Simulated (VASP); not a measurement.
# GeMo (Fd-3m) in VASP: relaxation of cell and atoms with PBE

Aim: the relaxation of cell and atoms of GeMo with PBE.

Program: VASP 6.6.1. These are calculated values, not measurements. Logs are shortened: lines on timing, memory, paths and dates and some standing lists are left out, and cuts for length are marked.

## Step 1: The cell of the first run

Symmetry: Fd-3m, No. 227, cubic system. Conventional cell: a = 6.357 Å, b = 6.357 Å, c = 6.357 Å, α = 90.00°, β = 90.00°, γ = 90.00°. Ge (site symmetry -43m) has 4 Ge at 2.75 Å and 10 Mo at 2.75 to 3.18 Å within 3.6 Å. Mo (site symmetry -43m) has 10 Ge at 2.75 to 3.18 Å and 4 Mo at 2.75 Å within 3.6 Å.

## Step 2: Relaxation of cell and atoms, PBE

The input, INCAR:

```
SYSTEM = GeMo
PREC = Accurate ; ENCUT = 600
EDIFF = 1E-6 ; ISMEAR = 0
SIGMA = 0.1 ; LREAL = .False.
LASPH = .True. ; NELM = 80
ALGO = Normal ; ISIF = 3
LWAVE = .False. ; LCHARG = .False.
GGA = PE ; IBRION = 2
NSW = 100 ; EDIFFG = -0.01
```

The input, KPOINTS:

```
Automatic mesh
0
Gamma
  12 12 12
  0 0 0
```

The input, POSCAR:

```
GeMo
1.0
    0.0000000000      3.1785884524      3.1785884524
    3.1785884524      0.0000000000      3.1785884524
    3.1785884524      3.1785884524      0.0000000000
Ge Mo
2 2
Direct
    0.5000000000      0.5000000000      0.5000000000
    0.7500000000      0.7500000000      0.7500000000
    0.0000000000      0.0000000000      0.0000000000
    0.2500000000      0.2500000000      0.2500000000
```

Potentials or basis: VASP PAW PBE potentials, release 64 (Ge_d, Mo_sv).

Started as:

```sh
$ cat potpaw_PBE.64/Ge_d/POTCAR potpaw_PBE.64/Mo_sv/POTCAR > POTCAR
$ mpirun -np 1 vasp_std > vasp.out
```

OUTCAR:

```text
SYSTEM = GeMo
   PREC = Accurate
   ENCUT = 600
   EDIFF = 1E-6
   ISMEAR = 0
   LREAL = .False.
   LASPH = .True.
   NELM = 80
   ISIF = 3
   GGA = PE
   IBRION = 2
   NSW = 100
   EDIFFG = -0.01

 ion  position               nearest neighbor table
   1  0.500  0.500  0.500-   2 2.75   4 2.75   4 2.75   4 2.75   4 2.75   2 2.75   2 2.75   2 2.75
                             3 3.18   3 3.18   3 3.18   3 3.18   3 3.18   3 3.18
   2  0.750  0.750  0.750-   1 2.75   3 2.75   1 2.75   1 2.75   1 2.75   3 2.75   3 2.75   3 2.75
                             4 3.18   4 3.18   4 3.18   4 3.18   4 3.18   4 3.18
   3  0.000  0.000  0.000-   2 2.75   4 2.75   2 2.75   2 2.75   2 2.75   4 2.75   4 2.75   4 2.75
                             1 3.18   1 3.18   1 3.18   1 3.18   1 3.18   1 3.18
   4  0.250  0.250  0.250-   1 2.75   3 2.75   3 2.75   3 2.75   3 2.75   1 2.75   1 2.75   1 2.75
                             2 3.18   2 3.18   2 3.18   2 3.18   2 3.18   2 3.18

  LATTYP: Found a face centered cubic cell.
 ALAT       =     6.3571769048

  Lattice vectors:

 A1 = (   0.0000000000,   3.1785884524,   3.1785884524)
 A2 = (   3.1785884524,   0.0000000000,   3.1785884524)
 A3 = (   3.1785884524,   3.1785884524,   0.0000000000)

Analysis of symmetry for initial positions (statically):
=====================================================================
 Subroutine PRICEL returns:
 Original cell was already a primitive cell.

 Routine SETGRP: Setting up the symmetry group for a
 face centered cubic supercell.

 Subroutine GETGRP returns: Found 48 space group operations
 (whereof 24 operations were pure point group operations)
 out of a pool of 48 trial point group operations.

The static configuration has the point symmetry T_d .
 The point group associated with its full space group is O_h .

Analysis of symmetry for dynamics (positions and initial velocities):
=====================================================================
 Subroutine PRICEL returns:
 Original cell was already a primitive cell.

 Routine SETGRP: Setting up the symmetry group for a
 face centered cubic supercell.

 Subroutine GETGRP returns: Found 48 space group operations
 (whereof 24 operations were pure point group operations)
 out of a pool of 48 trial point group operations.

The dynamic configuration has the point symmetry T_d .
 The point group associated with its full space group is O_h .

 Subroutine INISYM returns: Found 48 space group operations
 (whereof 24 operations are pure point group operations),
 and found     1 'primitive' translations

----------------------------------------------------------------------------------------

                                     Primitive cell

  volume of cell :      64.2293

  direct lattice vectors                    reciprocal lattice vectors
     0.000000000  3.178588452  3.178588452    -0.157302528  0.157302528  0.157302528
     3.178588452  0.000000000  3.178588452     0.157302528 -0.157302528  0.157302528
     3.178588452  3.178588452  0.000000000     0.157302528  0.157302528 -0.157302528

  length of vectors
     4.495202899  4.495202899  4.495202899     0.272455971  0.272455971  0.272455971

  position of ions in fractional coordinates (direct lattice)
     0.500000000  0.500000000  0.500000000
     0.750000000  0.750000000  0.750000000
     0.000000000  0.000000000  0.000000000
     0.250000000  0.250000000  0.250000000

  ion indices of the primitive-cell ions
   primitive index   ion index
                 1           1
                 2           2
                 3           3
                 4           4

----------------------------------------------------------------------------------------

 KPOINTS: Automatic mesh

Automatic generation of k-mesh.
 Grid dimensions read from file:
 generate k-points for:   12   12   12

 Generating k-lattice:

  Cartesian coordinates                     Fractional coordinates (reciprocal lattice)
    -0.013108544  0.013108544  0.013108544     0.083333333  0.000000000  0.000000000
     0.013108544 -0.013108544  0.013108544     0.000000000  0.083333333  0.000000000
     0.013108544  0.013108544 -0.013108544     0.000000000  0.000000000  0.083333333

  Length of vectors
     0.022704664  0.022704664  0.022704664

  Shift w.r.t. Gamma in fractional coordinates (k-lattice)
     0.000000000  0.000000000  0.000000000

 Subroutine IBZKPT returns following result:
 ===========================================

 Found     72 irreducible k-points:

 Following reciprocal coordinates:
            Coordinates               Weight
  0.000000  0.000000  0.000000      1.000000
  0.083333  0.000000  0.000000      8.000000
  0.166667  0.000000  0.000000      8.000000
  0.250000  0.000000  0.000000      8.000000
  0.333333  0.000000  0.000000      8.000000
  0.416667  0.000000  0.000000      8.000000
[... 16 lines left out ...]
  0.500000  0.166667  0.000000     24.000000
 -0.416667  0.166667  0.000000     24.000000
 [... further k-points ...]
   k-points           NKPTS =     72   k-points in BZ     NKDIM =     72   number of bands    NBANDS=     33
   number of dos      NEDOS =    301   number of ions     NIONS =      4
   total plane-waves  NPLWV =  46656
   dimension x,y,z NGX =    36 NGY =   36 NGZ =   36
   dimension x,y,z NGXF=    72 NGYF=   72 NGZF=   72
   ions per type =               2   2
   NGX,Y,Z   is equivalent  to a cutoff of  13.31, 13.31, 13.31 a.u.
   NGXF,Y,Z  is equivalent  to a cutoff of  26.63, 26.63, 26.63 a.u.
 SYSTEM =  GeMo
   PREC   = accura    normal or accurate (medium, high low for compatibility)
   ISTART =      0    job   : 0-new  1-cont  2-samecut
   ICHARG =      2    charge: 1-file 2-atom 10-const
   ISPIN  =      1    spin polarized calculation?
   LNONCOLLINEAR =      F non collinear calculations
   LSORBIT =      F    spin-orbit coupling
   LASPH  =      T    aspherical Exc in radial PAW
   ENCUT  =  600.0 eV  44.10 Ry    6.64 a.u.   8.98  8.98  8.98*2*pi/ulx,y,z
   NELM   =     80;   NELMIN=  2; NELMDL= -5     # of ELM steps
   EDIFF  = 0.1E-05   stopping-criterion for ELM
   LREAL  =      F    real-space projection
   EDIFFG = -.1E-01   stopping-criterion for IOM
   NSW    =    100    number of steps for IOM
   IBRION =      2    ionic relax: 0-MD 1-quasi-New 2-CG
   NFREE  =      1    steps in history (QN), initial steepest desc. (CG)
   ISIF   =      3    stress and relaxation
   ISYM   =      2    0-nonsym 1-usesym 2-fastsym
   POTIM  = 0.5000    time-step for ionic-motion
   TEBEG  =    0.0;   TEEND  =   0.0 temperature during run
   PSTRESS=    0.0 pullay stress
   NELECT =      56.0000    total number of electrons
   NUPDOWN=      -1.0000    fix difference up-down
   EMIN   =  10.00;   EMAX   =-10.00  energy-range for DOS
   EFERMI =   0.00;   METHOD = LEGACY
   ISMEAR =     0;   SIGMA  =   0.10  broadening in eV -4-tet -1-fermi 0-gaus
   EFERMI_NEDOS =   21; number of points for ismear=-14 and -15
   IALGO  =     38    algorithm
   IMIX   =      4    mixing-type and parameters
     AMIX     =   0.40;   BMIX     =  1.00
     AMIX_MAG =   1.60;   BMIX_MAG =  1.00
  volume/ion in A,a.u.               =      16.06       108.36
  Fermi-wavevector in a.u.,A,eV,Ry     =   1.563963  2.955462 33.279592  2.445981
  Thomas-Fermi vector in A             =   2.666657
   LORBIT       =      0    0 simple, 1 ext, 2 COOP (PROOUT), +10 PAW based schemes
   GGA     = PE    functional components
   LHFCALC =     F    Hartree Fock is set to
   AEXX    =    0.0000 exact exchange contribution
   IVDW    =     0    specifies the selected vdW correction
   LEPSILON=     F    determine dielectric tensor
   LRPA    =     F    only Hartree local field effects (RPA)
 conjugate gradient relaxation of ions
 non-spin polarized calculation
 Gauss-broadening in eV      SIGMA  =   0.10
  energy-cutoff  :      600.00
  volume of cell :       64.23
 maximum number of plane-waves:      2168
   NGX = 17   NGY = 17   NGZ = 17

--------------------------------------- Ionic step        1  -------------------------------------------

 number of electron      56.0000014 magnetization

 Free energy of the ion-electron system (eV)
  ---------------------------------------------------
  ext. energy  EPLUGINS =         0.00000000
  ---------------------------------------------------
  free energy    TOTEN  =       -29.94326257 eV

  energy without entropy =      -29.93432326  energy(sigma->0) =      -29.93879292

------------------------ aborting loop because EDIFF is reached ----------------------------------------

  FORCE on cell =-STRESS in cart. coord.  units (eV):
  Direction    XX          YY          ZZ          XY          YZ          ZX
  --------------------------------------------------------------------------------------
  -------------------------------------------------------------------------------------
  Total        0.0927687      0.0927687      0.0927687     -0.0000000     -0.0000000      0.0000000
  in kB        2.3140838      2.3140838      2.3140838     -0.0000000     -0.0000000      0.0000000
  external PRESSURE =       2.3140838 kB  Pullay stress =       0.0000000 kB

 VOLUME and BASIS-vectors are now :
 -----------------------------------------------------------------------------
  energy-cutoff  :      600.00
  volume of cell :       64.23
      direct lattice vectors                 reciprocal lattice vectors
     0.000000000  3.178588452  3.178588452    -0.157302528  0.157302528  0.157302528
     3.178588452  0.000000000  3.178588452     0.157302528 -0.157302528  0.157302528
     3.178588452  3.178588452  0.000000000     0.157302528  0.157302528 -0.157302528
[... 39 lines left out ...]
 POSITION                                       TOTAL-FORCE (eV/Angst)
 -----------------------------------------------------------------------------------
      3.18214      3.18214      3.18214         0.000000      0.000000      0.000000
      4.77322      4.77322      4.77322        -0.000000     -0.000000     -0.000000
     -0.00000      3.18214      3.18214        -0.000000     -0.000000     -0.000000
      1.59107      1.59107      1.59107         0.000000      0.000000      0.000000
 -----------------------------------------------------------------------------------
    total drift:                               -0.000000      0.000000      0.000000

  FREE ENERGIE OF THE ION-ELECTRON SYSTEM (eV)
  ---------------------------------------------------
  free  energy   TOTEN  =       -29.9432348993 eV

  energy  without entropy=      -29.9342734892  energy(sigma->0) =      -29.93875419

--------------------------------------- Ionic step        3  -------------------------------------------

 number of electron      56.0000015 magnetization

 Free energy of the ion-electron system (eV)
  ---------------------------------------------------
  ext. energy  EPLUGINS =         0.00000000
  ---------------------------------------------------
  free energy    TOTEN  =       -29.94334363 eV

  energy without entropy =      -29.93439319  energy(sigma->0) =      -29.93886841

 E-fermi :  10.0234     XC(G=0): -12.6758

 val. band max:       10.0000948038   @ k =  -0.3333   0.4167   0.1667
 cond. band min:      10.0375011422   @ k =  -0.4167   0.3333   0.1667
 fundamental gap:      0.0374063384
 Fermi energy:        10.0234273469

 k-point     1 :       0.0000    0.0000    0.0000
  band No.  band energies     occupation
      1     -50.7346      2.00000
      2     -50.5318      2.00000
      3     -24.9698      2.00000
      4     -24.9698      2.00000
      5     -24.9698      2.00000
      6     -24.5303      2.00000
[... 853 lines left out ...]
     32      12.7139      0.00000
     33      12.7722      0.00000

 [... further k-points ...]

------------------------ aborting loop because EDIFF is reached ----------------------------------------

  FORCE on cell =-STRESS in cart. coord.  units (eV):
  Direction    XX          YY          ZZ          XY          YZ          ZX
  --------------------------------------------------------------------------------------
  -------------------------------------------------------------------------------------
  Total        0.0002727      0.0002727      0.0002727      0.0000000      0.0000000      0.0000000
  in kB        0.0067900      0.0067900      0.0067900      0.0000000      0.0000000      0.0000000
  external PRESSURE =       0.0067900 kB  Pullay stress =       0.0000000 kB

 VOLUME and BASIS-vectors are now :
 -----------------------------------------------------------------------------
  energy-cutoff  :      600.00
  volume of cell :       64.34
      direct lattice vectors                 reciprocal lattice vectors
    -0.000000000  3.180351053  3.180351053    -0.157215349  0.157215349  0.157215349
     3.180351053 -0.000000000  3.180351053     0.157215349 -0.157215349  0.157215349
     3.180351053  3.180351053  0.000000000     0.157215349  0.157215349 -0.157215349

 POSITION                                       TOTAL-FORCE (eV/Angst)
 -----------------------------------------------------------------------------------
      3.18035      3.18035      3.18035        -0.000000     -0.000000      0.000000
      4.77053      4.77053      4.77053         0.000000      0.000000     -0.000000
      0.00000      0.00000      0.00000         0.000000     -0.000000     -0.000000
      1.59018      1.59018      1.59018        -0.000000      0.000000      0.000000
 -----------------------------------------------------------------------------------
    total drift:                                0.000000      0.000000      0.000000

  FREE ENERGIE OF THE ION-ELECTRON SYSTEM (eV)
  ---------------------------------------------------
  free  energy   TOTEN  =       -29.9433436295 eV

  energy  without entropy=      -29.9343931947  energy(sigma->0) =      -29.93886841

 reached required accuracy - stopping structural energy minimisation
```

Wall time 2.1 min (1 thread of Intel Xeon 6975P-C (Granite Rapids), shared host); peak memory 0.32 GiB.

Results:

```
Free energy                           : -29.9433 eV
Relaxed volume                        : 16.08 Å³/atom
Relaxed cell                          : a = 4.498 Å, b = 4.498 Å, c = 4.498 Å, α = 60.00°, β = 60.00°, γ = 60.00°
Space group after relaxing (to 0.1 Å) : Fd-3m (No. 227)
Energy gained by relaxing             : 0.0 meV/atom
Ionic steps                           : 3
Pressure after relaxing               : 0.0 GPa
Band gap on the k mesh                : zero (bands 28 and 29 overlap by 0.33 eV)
```

Final structure:
```
Ge Mo
1.0
     0.00000    3.18035    3.18035
     3.18035    0.00000    3.18035
     3.18035    3.18035    0.00000
Ge Mo
2 2
Direct
  0.50000 0.50000 0.50000
  0.75000 0.75000 0.75000
  0.00000 0.00000 0.00000
  0.25000 0.25000 0.25000
```

Levels at points of the mesh, in eV from the Fermi level:
```tsv
k point	band 25	band 26	band 27	band 28	band 29	band 30	band 31	band 32
(0.00, 0.00, 0.00)	-2.60	-2.19	-2.19	-2.19	1.97	1.97	1.97	2.33
(0.50, 0.00, 0.00)	-2.29	-1.70	0.07	0.07	1.12	1.12	2.09	3.60
(0.50, 0.50, 0.00)	-1.40	-1.40	-0.43	-0.43	0.75	0.75	0.93	0.93
```

The gap in the log of VASP goes by the Fermi energy; the results here count the filled bands.